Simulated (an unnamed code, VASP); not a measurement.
# Ti in VASP and in the unnamed code

The input POSCAR:

```
Ti
1.0
    2.7626906966      0.0000000000      0.0000000000
   -1.3813453483      2.3925603260      0.0000000000
    0.0000000000      0.0000000000      5.2353894732
Ti
2
Direct
    0.3333333333      0.6666666667      0.2500000000
    0.6666666667      0.3333333333      0.7500000000
```

INCAR.step1

```
ALGO     = Normal         # electronic algorithm
EDIFF    = 1E-4           # SCF threshold, eV
ENCUT    = 520            # plane-wave cutoff, eV
GGA      = PE             # functional
ISMEAR   = 0              # smearing method
LASPH    = True           # aspherical terms in the spheres
LCHARG   = False          # write CHGCAR
LREAL    = False          # projectors in reciprocal space
LWAVE    = True           # write WAVECAR
NBANDS   = 19             # bands
NELM     = 60             # most SCF steps
PREC     = Accurate       # precision mode
SIGMA    = 0.15           # smearing width, eV
```

File INCAR.step2:

```
ALGO     = Normal         # electronic algorithm
EDIFF    = 1E-7           # SCF threshold, eV
ENCUT    = 520            # plane-wave cutoff, eV
ISIF     = 2              # what is computed and relaxed
ISMEAR   = 0              # smearing method
ISTART   = 1            
LASPH    = True           # aspherical terms in the spheres
LCHARG   = False          # write CHGCAR
LMIXTAU  = True         
LREAL    = False          # projectors in reciprocal space
LWAVE    = False          # write WAVECAR
METAGGA  = R2SCAN         # meta-GGA
NBANDS   = 19             # bands
NELM     = 60             # most SCF steps
PREC     = Accurate       # precision mode
SIGMA    = 0.15           # smearing width, eV
```

The input KPOINTS:

```
k-points
0
Gamma
  24 24 14
```

Input for the unnamed code:

```yaml
crystal:
  lattice:
    - [2.7626906966, 0.0, 0.0]
    - [-1.3813453483, 2.392560326, 0.0]
    - [0.0, 0.0, 5.2353894732]
  atoms:
    - { symbol: Ti, position: [0.3333333333, 0.6666666667, 0.25] }
    - { symbol: Ti, position: [0.6666666667, 0.3333333333, 0.75] }
basis:
  ecutwfc: 500
kpoints:
  mp_grid: { grid: [24, 24, 14] }
hamiltonian:
  xc: r2scan
scf:
  occupations: { method: gaussian, width: 0.15 }
output:
  forces: true
  stress: true
  eigenvalues: true
```

Alike in both runs: task single point; functional r2SCAN; k mesh 24 × 24 × 14; occupations gaussian, width 0.15 eV; no spin polarisation.

```csv
,VASP,unnamed code
version,VASP 6.6.1,unnamed code
potentials or method,"VASP PAW PBE potentials, release 64 (Ti_sv)","scalar-relativistic, plane waves, PAW"
plane-wave cutoff (eV),520,500
valence electrons in the cell,24,24
```

The unnamed code gave:

- gap on the k mesh at the Fermi level (eV): none
- pressure (GPa): 0.1
- traceless stress, the component that is largest in VASP (GPa): -12.32

Q: What did VASP give for the same quantities?

A: gap on the k mesh at the Fermi level (eV): none; pressure (GPa): 0.5; traceless stress, the component that is largest in VASP (GPa): -12.41.

VASP's potentials were made for PBE, not for r2SCAN. A gap of «none» marks a metal or a gap that the smearing closes. With one functional, cell and mesh, what is left measures potentials, basis and numerics.

Run times:

|  | VASP | unnamed code |
| --- | --- | --- |
| wall time | not given | 40 s |
| run on | 1 core | 1 thread |
| processor | AMD EPYC 7571 | Intel Xeon at 2.5 GHz (Skylake/Cascade Lake) |
| launch command | `mpirun -np 1 vasp_std > vasp.out` | `dft run input.yaml --threads 1 --pin off --max-ram 2560MiB --backend cpu --events-out ev --progress --plain --runs-dir out` |

Each run was timed once on a host shared with other jobs, which can slow it. A time includes anything else that the run computed. The unnamed code was a development build. These times show the scale of the cost.
